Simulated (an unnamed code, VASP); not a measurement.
One calculation of K, two programs

```
K
1.0
    -2.71115    2.71115    2.67058
     2.71115   -2.71115    2.67058
     2.71115    2.71115   -2.67058
K
1
Cartesian
  0.0000 0.0000 0.0000
```

Change from the starting cell: z stretched by -1 % at fixed volume.

Alike in both runs: task single point; functional PBEsol; k mesh 10 × 10 × 10; occupations fermi-dirac, width 0.05 eV; no spin polarisation.

|  | VASP | unnamed code |
| --- | --- | --- |
| version | VASP 6.6.1 | unnamed code |
| potentials or method | VASP PAW PBE potentials, release 64 (K_sv), cutoff 520 eV | all-electron LAPW, scalar-relativistic |

|  | VASP | unnamed code | unnamed code less VASP |
| --- | --- | --- | --- |
| pressure (GPa) | -0.3 | -0.3 | +0.01 |

VASP's potentials were made for PBE, not for PBEsol. The unnamed code ran all-electron here, and VASP with PAW potentials.

Run times:

- unnamed code: 3.4 s of wall time on 1 thread (processor not recorded), started by `dft run input.yaml --threads 1 --pin off --max-ram 2048MiB --backend cpu --events-out ev --progress --plain --runs-dir out`.

Each time is that of a single run on a host shared with other jobs, which can slow it. A run may also have computed things that aren't shown. The unnamed code was a development build.
